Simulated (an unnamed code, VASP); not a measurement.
## Two plane-wave programs on Pb

```xyz
1
Lattice="0.0000 2.4375 2.4375 2.4375 0.0000 2.4375 2.4375 2.4375 0.0000" Properties=species:S:1:pos:R:3 pbc="T T T"
Pb    0.0000    0.0000    0.0000
```

Alike in both runs: task single point; functional LDA; k mesh 11 × 11 × 11; occupations gaussian, width 0.03 eV; no spin polarisation.

|  | VASP | unnamed code |
| --- | --- | --- |
| version | VASP 6.6.1 | unnamed code |
| potentials or method | VASP PAW LDA potentials, release 64 (Pb_d), cutoff 520 eV | plane waves (420 eV) with PAW, scalar-relativistic |
| valence electrons in the cell | 14 | 14 |

|  | VASP | unnamed code | unnamed code less VASP |
| --- | --- | --- | --- |
| pressure (GPa) | 0.1 | 0.1 | -0.05 |

LDA's correlation is that of Perdew and Zunger in VASP and of Perdew and Wang (1992) in the unnamed code.

Spin-orbit coupling is off throughout.

How long it took:

- unnamed code: 1 s of wall time on 2 threads of an Arm Neoverse N1, started by `dft run input.yaml --threads 2 --pin off --max-ram 5120MiB --backend cpu --events-out ev --progress --plain --runs-dir out`.

Each run was timed once on a host shared with other jobs, which can slow it. A run may also have computed things that aren't shown. The unnamed code was a development build. These times show the scale of the cost.
